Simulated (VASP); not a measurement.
# TiAl (Pm-3m) in VASP: further runs, part 2 of 2

VASP 6.6.1. Earlier steps stand in the parts before.

## 6. Vibrations by perturbation theory, PBEsol

Contents of INCAR:

```
SYSTEM = TiAl
PREC = Accurate ; ENCUT = 520
EDIFF = 1E-8 ; ISMEAR = -1
SIGMA = 0.05 ; LREAL = .FALSE.
LASPH = .TRUE. ; NELM = 60
ALGO = Fast ; ISIF = 2
LWAVE = .FALSE. ; LCHARG = .TRUE.
GGA = PS ; NBANDS = 14
IBRION = 8 ; NSW = 1
```

Contents of KPOINTS:

```
regular mesh
0
G
  6 6 6
  0 0 0
```

Contents of POSCAR:

```
TiAl
1.0
    3.1790640000      0.0000000000      0.0000000000
    0.0000000000      3.1790640000      0.0000000000
    0.0000000000      0.0000000000      3.1790640000
Ti Al
1 1
Direct
    0.0000000000      0.0000000000      0.0000000000
    0.5000000000      0.5000000000      0.5000000000
```

Potentials or basis: VASP PAW PBE potentials, release 64 (Ti_sv, Al).

Command:

```
> cat potpaw_PBE.64/Ti_sv/POTCAR potpaw_PBE.64/Al/POTCAR > POTCAR
> mpirun -np 1 vasp_std > vasp.out
```

OUTCAR:

```text
SYSTEM = TiAl
   PREC = Accurate
   ENCUT = 520
   EDIFF = 1E-8
   ISMEAR = -1
   LREAL = .FALSE.
   LASPH = .TRUE.
   NELM = 60
   ISIF = 2
   GGA = PS
   IBRION = 8
   NSW = 1

 ion  position               nearest neighbor table
   1  0.000  0.000  0.000-   2 2.75   2 2.75   2 2.75   2 2.75   2 2.75   2 2.75   2 2.75   2 2.75

   2  0.500  0.500  0.500-   1 2.75   1 2.75   1 2.75   1 2.75   1 2.75   1 2.75   1 2.75   1 2.75

  LATTYP: Found a simple cubic cell.
 ALAT       =     3.1790640000

  Lattice vectors:

 A1 = (   3.1790640000,   0.0000000000,   0.0000000000)
 A2 = (   0.0000000000,   3.1790640000,   0.0000000000)
 A3 = (   0.0000000000,   0.0000000000,   3.1790640000)

Analysis of symmetry for initial positions (statically):
=====================================================================
 Subroutine PRICEL returns:
 Original cell was already a primitive cell.

 Routine SETGRP: Setting up the symmetry group for a
 simple cubic supercell.

 Subroutine GETGRP returns: Found 48 space group operations
 (whereof 48 operations were pure point group operations)
 out of a pool of 48 trial point group operations.

The static configuration has the point symmetry O_h .

Analysis of symmetry for dynamics (positions and initial velocities):
=====================================================================
 Subroutine PRICEL returns:
 Original cell was already a primitive cell.

 Routine SETGRP: Setting up the symmetry group for a
 simple cubic supercell.

 Subroutine GETGRP returns: Found 48 space group operations
 (whereof 48 operations were pure point group operations)
 out of a pool of 48 trial point group operations.
[... 518 lines left out ...]
    total drift:                                0.000000      0.000000      0.000000

  FREE ENERGIE OF THE ION-ELECTRON SYSTEM (eV)
  ---------------------------------------------------
  free  energy   TOTEN  =       -12.9724271234 eV

  energy  without entropy=      -12.9526090633  energy(sigma->0) =      -12.96251809

[... ionic steps 2 to 3 ...]

--------------------------------------- Ionic step        4  -------------------------------------------

------------------------ aborting loop because EDIFF is reached ----------------------------------------

[... ionic steps 5 to 6 ...]

--------------------------------------- Ionic step        7  -------------------------------------------

 Free energy of the ion-electron system (eV)
  ---------------------------------------------------
  ---------------------------------------------------
  free energy    TOTEN  =        -0.00607505 eV

  energy without entropy =       -0.00607504

------------------------ aborting loop because EDIFF is reached ----------------------------------------

 INTERNAL STRAIN TENSOR  FOR ION    2  DIRECTION 1   (eV/Angst):
 -----------------------------------------------------------------------------
    -0.05878  0.00000 -0.00000
     0.00000  0.02968  0.00000
    -0.00000  0.00000  0.02968

 INTERNAL STRAIN TENSOR FOR ION    2 for displacements in x,y,z  (eV/Angst):
          X           Y           Z          XY          YZ          ZX
  --------------------------------------------------------------------------------
  x     0.00000     0.00000     0.00000     0.00000     0.00000     0.00000
  y     0.00000     0.00000     0.00000     0.00000     0.00000     0.00000
  z     0.00000     0.00000     0.00000     0.00000     0.00000     0.00000

 SECOND DERIVATIVES (NOT SYMMETRIZED)
 ------------------------------------
               1X          1Y          1Z          2X          2Y          2Z
  1X    -6.171683    0.000000    0.000000    6.171683   -0.000000   -0.000000
  1Y    -0.000000   -6.171683    0.000000    0.000000    6.171683   -0.000000
  1Z    -0.000000   -0.000000   -6.171683    0.000000    0.000000    6.171683
  2X     6.163647   -0.000000    0.000000   -6.163647    0.000000    0.000000
  2Y    -0.000000    6.163647    0.000000    0.000000   -6.163647   -0.000000
  2Z     0.000000    0.000000    6.163647   -0.000000    0.000000   -6.163647

 Eigenvectors and eigenvalues of the dynamical matrix
 ----------------------------------------------------

   1 f  =    9.345302 THz    58.718267 2PiTHz  311.725735 cm-1    38.649048 meV
             X         Y         Z           dx          dy          dz
      0.000000  0.000000  0.000000     0.000000    0.600596    0.000000
      1.589532  1.589532  1.589532     0.000000   -0.799553    0.000000
[... 21 lines left out ...]
   6 f/i=    0.002923 THz     0.018369 2PiTHz    0.097515 cm-1     0.012090 meV
             X         Y         Z           dx          dy          dz
      0.000000  0.000000  0.000000     0.790866    0.110072    0.041241
      1.589532  1.589532  1.589532     0.594070    0.082682    0.030979

--------------------------------------------------------------------------------------------------------

 ELASTIC MODULI CONTR FROM IONIC RELAXATION (kBar)
 Direction    XX          YY          ZZ          XY          YZ          ZX
 --------------------------------------------------------------------------------
 XX           0.0000      0.0000      0.0000      0.0000      0.0000      0.0000
 YY           0.0000      0.0000      0.0000      0.0000      0.0000      0.0000
 ZZ           0.0000      0.0000      0.0000      0.0000      0.0000      0.0000
 XY           0.0000      0.0000      0.0000      0.0000      0.0000      0.0000
 YZ           0.0000      0.0000      0.0000      0.0000      0.0000      0.0000
 ZX           0.0000      0.0000      0.0000      0.0000      0.0000      0.0000
 --------------------------------------------------------------------------------
```

OSZICAR:

```text
N       E                     dE             d eps       ncg     rms          rms(c)
DAV:   1     0.950294693490E+02    0.95029E+02   -0.70662E+03   560   0.109E+03
DAV:   2    -0.961167196486E+01   -0.10464E+03   -0.10098E+03   602   0.298E+02
DAV:   3    -0.145841496624E+02   -0.49725E+01   -0.48878E+01   820   0.629E+01
[... 79 lines left out ...]
RMM:   7    -0.607470260782E-02    0.11004E-05   -0.33469E-07  2305   0.292E-03    0.212E-04
RMM:   8    -0.607538219996E-02   -0.67959E-06   -0.59923E-08  2310   0.129E-03    0.597E-05
RMM:   9    -0.607515456381E-02    0.22764E-06   -0.16949E-08  2403   0.541E-04    0.221E-05
RMM:  10    -0.607507906888E-02    0.75495E-07   -0.98318E-09  2563   0.227E-04    0.160E-05
RMM:  11    -0.607504490794E-02    0.34161E-07   -0.66231E-09  2377   0.958E-05    0.263E-05
RMM:  12    -0.607504570358E-02   -0.79564E-09   -0.56723E-09  2391   0.585E-05    0.599E-06
 Linear response finished
```

stdout:

```text
POSCAR found type information on POSCAR TiAl
 POSCAR found :  2 types and       2 ions
 scaLAPACK will be used
 -----------------------------------------------------------------------------
|                                                                             |
|                                                                             |
|     You enforced a specific xc type in the INCAR file but a different       |
[... 24 lines left out ...]
 Linear response reoptimize wavefunctions to high precision
 Linear response DOF=           2
 Linear response progress:
 first order change of Fermi-energy   0.16693E-02
 force on displaced ion       1 direction 1 :  -6.172   0.000  -0.000
 Linear response progress:
 first order change of Fermi-energy  -0.10796E-03
 force on displaced ion       2 direction 1 :  -6.164   0.000  -0.000
 Linear response finished
```

Run time: 2 min. Hardware: 1 thread of Intel Xeon 8259CL, shared host; peak memory 0.18 GiB.

Results:

| Item | Value |
| --- | --- |
| Highest phonon frequency at Γ | 312 cm⁻¹ |

Phonon frequencies in cm⁻¹ (negative: imaginary):
```
              q point        frequencies
(0.000, 0.000, 0.000)  0 0 0 312 312 312
```

Caveat: the cell stands under pressure or tension, which shifts response properties; the PAW data sets were made with another functional, which shifts forces and pressure a little.

## 7. Elastic constants, PBEsol

Contents of INCAR:

```
SYSTEM = TiAl
PREC = Accurate
ENCUT = 600
EDIFF = 1E-8
ISMEAR = -1
SIGMA = 0.05
LREAL = .FALSE.
LASPH = .TRUE.
NELM = 100
ALGO = Normal
ISIF = 3
LWAVE = .FALSE.
LCHARG = .FALSE.
GGA = PS
NBANDS = 14
IBRION = 6
NFREE = 2
POTIM = 0.015
NSW = 1
```

Contents of KPOINTS:

```
Automatic mesh
0
G
  6 6 6
  0 0 0
```

POSCAR is that of step 6.

Potentials or basis: VASP PAW PBE potentials, release 64 (Ti_sv, Al).

Command:

```
> cat potpaw_PBE.64/Ti_sv/POTCAR potpaw_PBE.64/Al/POTCAR > POTCAR
> mpirun -np 1 vasp_std > vasp.out
```

OUTCAR:

```text
SYSTEM = TiAl
   PREC = Accurate
   ENCUT = 600
   EDIFF = 1E-8
   ISMEAR = -1
   LREAL = .FALSE.
   LASPH = .TRUE.
   NELM = 100
   ISIF = 3
   GGA = PS
   IBRION = 6
   NFREE = 2
   POTIM = 0.015
   NSW = 1

 ion  position               nearest neighbor table
   1  0.000  0.000  0.000-   2 2.75   2 2.75   2 2.75   2 2.75   2 2.75   2 2.75   2 2.75   2 2.75

   2  0.500  0.500  0.500-   1 2.75   1 2.75   1 2.75   1 2.75   1 2.75   1 2.75   1 2.75   1 2.75

  LATTYP: Found a simple cubic cell.
 ALAT       =     3.1790640000

  Lattice vectors:

 A1 = (   3.1790640000,   0.0000000000,   0.0000000000)
 A2 = (   0.0000000000,   3.1790640000,   0.0000000000)
 A3 = (   0.0000000000,   0.0000000000,   3.1790640000)

Analysis of symmetry for initial positions (statically):
=====================================================================
[... 826 lines left out ...]
  y     0.00000     0.00000     0.00000     0.00000     0.00000     0.00000
  z     0.00000     0.00000     0.00000     0.00000     0.00000     0.00000

 INTERNAL STRAIN TENSOR FOR ION    2 for displacements in x,y,z  (eV/Angst):
          X           Y           Z          XY          YZ          ZX
  --------------------------------------------------------------------------------
  x     0.00000     0.00000     0.00000     0.00000     0.00000     0.00000
  y     0.00000     0.00000     0.00000     0.00000     0.00000     0.00000
  z     0.00000     0.00000     0.00000     0.00000     0.00000     0.00000

 Eigenvectors and eigenvalues of the dynamical matrix
 ----------------------------------------------------

   1 f  =    9.343001 THz    58.703804 2PiTHz  311.648953 cm-1    38.639528 meV
             X         Y         Z           dx          dy          dz
      0.000000  0.000000  0.000000    -0.000000   -0.600471   -0.000000
      1.589532  1.589532  1.589532    -0.000000    0.799647    0.000000
[... 21 lines left out ...]
   6 f/i=    0.001464 THz     0.009196 2PiTHz    0.048822 cm-1     0.006053 meV
             X         Y         Z           dx          dy          dz
      0.000000  0.000000  0.000000     0.000000    0.000000   -0.799647
      1.589532  1.589532  1.589532     0.000000    0.000000   -0.600471

--------------------------------------------------------------------------------------------------------

 ELASTIC MODULI CONTR FROM IONIC RELAXATION (kBar)
 Direction    XX          YY          ZZ          XY          YZ          ZX
 --------------------------------------------------------------------------------
 XX           0.0000      0.0000      0.0000      0.0000      0.0000      0.0000
 YY           0.0000      0.0000      0.0000      0.0000      0.0000      0.0000
 ZZ           0.0000      0.0000      0.0000      0.0000      0.0000      0.0000
 XY           0.0000      0.0000      0.0000      0.0000      0.0000      0.0000
 YZ           0.0000      0.0000      0.0000      0.0000      0.0000      0.0000
 ZX           0.0000      0.0000      0.0000      0.0000      0.0000      0.0000
 --------------------------------------------------------------------------------

 TOTAL ELASTIC MODULI (kBar)
 Direction    XX          YY          ZZ          XY          YZ          ZX
 --------------------------------------------------------------------------------
 XX         807.3003   1264.2774   1264.2774     -0.0000      0.0000      0.0000
 YY        1264.2774    807.3003   1264.2774     -0.0000     -0.0000     -0.0000
 ZZ        1264.2774   1264.2774    807.3003     -0.0000     -0.0000      0.0000
 XY          -0.0000     -0.0000     -0.0000    733.4397      0.0000      0.0000
 YZ           0.0000     -0.0000     -0.0000      0.0000    733.4397      0.0000
 ZX           0.0000     -0.0000      0.0000      0.0000      0.0000    733.4397
 --------------------------------------------------------------------------------
```

stdout:

```text
POSCAR found type information on POSCAR TiAl
 POSCAR found :  2 types and       2 ions
 scaLAPACK will be used
 -----------------------------------------------------------------------------
|                                                                             |
|                                                                             |
|     You enforced a specific xc type in the INCAR file but a different       |
|     I HOPE YOU KNOW WHAT YOU ARE DOING!                                     |
|                                                                             |
[... 33 lines left out ...]
 Finite differences progress:
 bond charge predicted
 Finite differences progress:
 bond charge predicted
 Finite differences progress:
 bond charge predicted
 Finite differences progress:
 bond charge predicted
 Finite differences progress:
 bond charge predicted
 Finite differences progress:
```

Wall time 9.7 min (1 thread of Intel Xeon 8259CL, shared host); peak memory 0.23 GiB.

What came out:

- Elastic constants C11, C12, C44: 78, 124, 73 GPa
- Voigt bulk modulus: 109 GPa
- Highest phonon frequency at Γ: 312 cm⁻¹

Phonon frequencies in cm⁻¹ (negative: imaginary):
| q point | frequencies |
| --- | --- |
| (0.000, 0.000, 0.000) | 0 0 0 312 312 312 |

Elastic tensor in Voigt notation (GPa, in the Cartesian axes of the cell as first typed):
```
 78 124 124   0   0   0
124  78 124   0   0   0
124 124  78   0   0   0
  0   0   0  73   0   0
  0   0   0   0  73   0
  0   0   0   0   0  73
```

Clamped-ion elastic tensor (GPa):
```
 78 124 124   0   0   0
124  78 124   0   0   0
124 124  78   0   0   0
  0   0   0  73   0   0
  0   0   0   0  73   0
  0   0   0   0   0  73
```

Note on the elastic constants: the cell is under a tension of 2.6 GPa (a pressure of −2.6 GPa), the mean of the first three numbers on the first "in kB" line of OUTCAR. By the convention of its IBRION = 6 tables, VASP leaves the pressure out of the nine constants of the upper-left block (C11, C12, …, C33). The slopes of stress against strain, which give the moduli and decide stability, include it. So 2.6 GPa was taken from those nine, and the others, such as C44, are unchanged. That makes C11 78 GPa in place of 81, and the Voigt bulk modulus 109 GPa in place of 111. The table in the OUTCAR excerpt is as VASP printed it.

Caveat: the cell is under stress, which shifts elastic constants; the elastic tensor has a negative eigenvalue, so either the cell is unstable as it stands or the mesh is too thin; the PAW data sets were made with another functional, which shifts forces and pressure a little.

## 8. Overview

```csv
task,level,potentials or basis,k mesh,cutoff (eV),smearing,tolerance level,purpose,route,dipole correction,ions in elastic constants,pressure (GPa)
band structure,revPBE,"VASP PAW PBE potentials, release 64 (Ti_sv, Al)",9 × 9 × 9,320,methfessel-paxton 0.1 eV,screening,bands,KPOINTS_OPT,-,-,2.4
band structure,revPBE,"VASP PAW PBE potentials, release 64 (Ti_sv, Al)",14 × 14 × 14,550,methfessel-paxton 0.05 eV,screening,bands,KPOINTS_OPT,-,-,2.6
equation of state,PBEsol,"VASP PAW PBE potentials, release 64 (Ti_sv_GW, Al_GW)",10 × 10 × 10,620,methfessel-paxton 0.1 eV,standard,choice of potentials,-,-,-,-
elastic constants,PBEsol+D3(BJ),"VASP PAW PBE potentials, release 64 (Ti_sv, Al)",6 × 6 × 6,600,methfessel-paxton 0.1 eV,-,-,-,no,relaxed,-
vibrations by perturbation theory,PBEsol,"VASP PAW PBE potentials, release 64 (Ti_sv, Al)",6 × 6 × 6,520,fermi-dirac 0.05 eV,-,-,-,no,-,-
elastic constants,PBEsol,"VASP PAW PBE potentials, release 64 (Ti_sv, Al)",6 × 6 × 6,600,fermi-dirac 0.05 eV,-,-,-,no,relaxed,-
```

Alike in all rows: no spin polarisation; cell as given.

Caveats: the PAW data sets were made with another functional, which shifts forces and pressure a little; the cell is under stress, which shifts elastic constants (at least some runs); the elastic tensor has a negative eigenvalue, so either the cell is unstable as it stands or the mesh is too thin (at least some runs); the cutoff is under 1.25 times the usual one of these potentials, so pressure, stress and relaxed cells hold a basis-set (Pulay) error (at least some runs); the cell stands under pressure or tension, which shifts response properties (at least some runs).

Absolute energies hang on the potentials; compare differences alone.
